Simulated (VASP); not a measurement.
A run of VASP 6.6.1 is set up as follows.

The input INCAR:

```
SYSTEM = Sn2As
PREC     = Accurate       ! precision mode
ENCUT    = 400            ! plane-wave cutoff, eV
EDIFF    = 1E-6           ! SCF threshold, eV
ISMEAR   = 0              ! smearing method
SIGMA    = 0.1            ! smearing width, eV
LREAL    = .FALSE.        ! projectors in reciprocal space
LASPH    = .TRUE.         ! aspherical terms in the spheres
NELM     = 120            ! most SCF steps
ALGO     = Normal         ! electronic algorithm
ISIF     = 2              ! what is computed and relaxed
LWAVE    = .FALSE.        ! write WAVECAR
LCHARG   = .FALSE.        ! write CHGCAR
LDIPOL   = .TRUE.       
IDIPOL   = 3            
DIPOL    = 0.5 0.5 0.298
GGA      = PE             ! functional
NBANDS   = 24             ! bands
GGA_COMPAT= .FALSE.      
NELMDL   = -8
```

Contents of KPOINTS:

```
regular mesh
0
G
  6 6 1
  0 0 0
```

File POSCAR:

```
Sn2As
1.0
    3.7304739023      0.0000002994      0.0000000000
   -1.8652372104      3.2306850179      0.0000000000
    0.0000000000      0.0000000000     28.4949321600
Sn As
2 1
Direct
    0.3333333333      0.6666666667      0.2326456836
    0.6666666667      0.3333333333      0.3639516308
    0.0000000000      0.0000000000      0.2982986572
```

Potentials or basis: VASP PAW PBE potentials, release 64 (Sn_d, As).

The run is started by

```console
$ cat potpaw_PBE.64/Sn_d/POTCAR potpaw_PBE.64/As/POTCAR > POTCAR
$ mpirun -np 1 vasp_std > vasp.out
```

**Question.** Predict the largest force.

**Answer.** 0.008 eV/Å.

**Question.** Estimate the band gap on the k mesh.

**Answer.** Zero (an odd number of electrons rules out a gap without spin polarisation).

Forces in eV/Å, atoms in the order of the input:
```
Sn   0.000  0.000  0.008
Sn   0.000  0.000 -0.008
As   0.000  0.000  0.000
```

Caveat: spin-orbit coupling is left out, which moves the levels of the heavy elements.

Run time: the PBE single point behind this (3 atoms in its input) needed 66 s on one MPI rank of Intel Xeon (Emerald Rapids). The host was shared, so the time is rough.
